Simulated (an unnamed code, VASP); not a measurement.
**Two plane-wave programs on Zn**

INCAR

```
SYSTEM = Zn
ALGO = Normal
EDIFF = 1E-8
ENCUT = 520
GGA = CA
ISIF = 2
ISMEAR = -1
LASPH = .True.
LCHARG = .False.
LEFG = .True.
LREAL = .False.
LWAVE = .False.
NBANDS = 19
NELM = 60
PREC = Accurate
SIGMA = 0.05
```

KPOINTS

```
k-points
0
Gamma
  12 12 7
  0 0 0
```

The input POSCAR:

```
Zn
1.0
    2.7850770257      0.0000000000      0.0000000000
   -1.3925385129      2.4119474558      0.0000000000
    0.0000000000      0.0000000000      4.5118247817
Zn
2
Direct
    0.2133333333      0.6066666667      0.1600000000
    0.7866666667      0.3933333333      0.8400000000
```

Input for the unnamed code:

```yaml
crystal:
  lattice:
    - [2.7850770257, 0.0, 0.0]
    - [-1.3925385129, 2.4119474558, 0.0]
    - [0.0, 0.0, 4.5118247817]
  atoms:
    - { symbol: Zn, position: [0.2133333333, 0.6066666667, 0.16] }
    - { symbol: Zn, position: [0.7866666667, 0.3933333333, 0.84] }
kpoints:
  mp_grid: { grid: [12, 12, 7] }
scf:
  occupations: { method: fermi_dirac, width: 0.05 }
hamiltonian:
  xc: lda
  pseudopotentials: { kind: paw }
output:
  forces: true
  stress: true
  eigenvalues: true
  efg: { contact_densities: true }
  populations: true
```

Change from the starting cell: shortest bond scaled by 0.64, PAW files.

Alike in both runs: task electric field gradients; functional LDA; k mesh 12 × 12 × 7; occupations fermi-dirac, width 0.05 eV; no spin polarisation.

|  | VASP | unnamed code |
| --- | --- | --- |
| version | VASP 6.6.1 | unnamed code |
| potentials or method | VASP PAW LDA potentials, release 64 (Zn) | PAW with the unnamed code's default frozen-core files, scalar-relativistic |
| plane-wave cutoff (eV) | 520 | 420 |
| valence electrons in the cell | 24 | 24 |

The unnamed code gave:

* pressure (GPa): 41.4
* traceless stress, the component that is largest in VASP (GPa): 47.51
* rms of the force components (eV/Å): 8.002
* size of Vzz on the site where it differs most (V/Å²): 24.5

**Question.** Estimate VASP's values.

**Answer.** Pressure (GPa): 42.8; traceless stress, the component that is largest in VASP (GPa): 48.39; rms of the force components (eV/Å): 8.171; size of Vzz on the site where it differs most (V/Å²): 55.3.

LDA's correlation is that of Perdew and Zunger in VASP and of Perdew and Wang (1992) in the unnamed code. Atom by atom the forces differ by 0.169 eV/Å (rms over components). Both programs put the cell under a high pressure, so it lies far from rest at this level.

Cost of the runs:

- unnamed code: 12 s of wall time on 1 thread of an Arm Neoverse V1, started by `dft run input.yaml --threads 1 --pin off --max-ram 2048MiB --backend cpu --events-out ev --progress --plain --runs-dir out`.

Each time is that of a single run on a shared host, so it is rough. A time includes anything else that the run computed. The unnamed code was a development build. These times show the scale of the cost.
